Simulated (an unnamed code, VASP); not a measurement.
**GaN in VASP and in the unnamed code**

INCAR

```
PREC = Accurate ; ENCUT = 600
EDIFF = 1E-6 ; ISMEAR = 0
SIGMA = 0.01 ; LREAL = F
LASPH = T ; NELM = 120
ALGO = Normal ; ISIF = 2
LWAVE = F ; LCHARG = T
GGA = PE ; LELF = T
LVHAR = T ; NBANDS = 26
GGA_COMPAT = F
```

File KPOINTS:

```
Automatic mesh
0
Gamma
  6 6 4
```

The input POSCAR:

```
GaN
1.0
    3.2321404147      0.0000000000      0.0000000000
   -1.6160702073      2.7991159272      0.0000000000
    0.0000000000      0.0000000000      5.2507035793
Ga N
2 2
Direct
    0.3333333333      0.6666666667      0.0000000000
    0.6666666667      0.3333333333      0.5000000000
    0.3333333333      0.6666666667      0.3750000000
    0.6666666667      0.3333333333      0.8750000000
```

Input for the unnamed code:

```yaml
crystal:
  lattice:
    - [3.2321404146712345, 0.0, 0.0]
    - [-1.6160702073356172, 2.799115927210191, 0.0]
    - [0.0, 0.0, 5.250703579305534]
  atoms:
    - { symbol: Ga, position: [0.3333333333333333, 0.6666666666666666, 0.0] }
    - { symbol: Ga, position: [0.6666666666666666, 0.3333333333333333, 0.5] }
    - { symbol: "N", position: [0.3333333333333333, 0.6666666666666666, 0.375] }
    - { symbol: "N", position: [0.6666666666666666, 0.3333333333333333, 0.875] }
basis:
  ecutwfc: 500.0
kpoints:
  mp_grid:
    grid: [6, 6, 4]
hamiltonian:
  xc: pbe
scf:
  occupations:
    method: fixed
output:
  stress: true
```

Alike in both runs: task single point; functional PBE; k mesh 6 × 6 × 4; no spin polarisation.

|  | VASP | unnamed code |
| --- | --- | --- |
| version | VASP 6.6.1 | unnamed code |
| potentials or method | VASP PAW PBE potentials, release 64 (Ga_d, N), cutoff 600 eV | plane waves, PAW |
| occupations | gaussian, width 0.01 eV | fixed |
| valence electrons in the cell | 36 | 36 |

The unnamed code gave:

| Item | Value |
| --- | --- |
| pressure (GPa) | -1.7 |
| traceless stress, the component that is largest in VASP (GPa) | 1.12 |

What did VASP give for the same quantities?

Pressure (GPa): -1.7; traceless stress, the component that is largest in VASP (GPa): 1.14.

How long it took:

- unnamed code: 1.9 s of wall time on 1 thread of an Arm Neoverse V2.

Each run was timed once on a shared host, so it is rough. A time includes anything else that the run computed. The unnamed code was a development build.
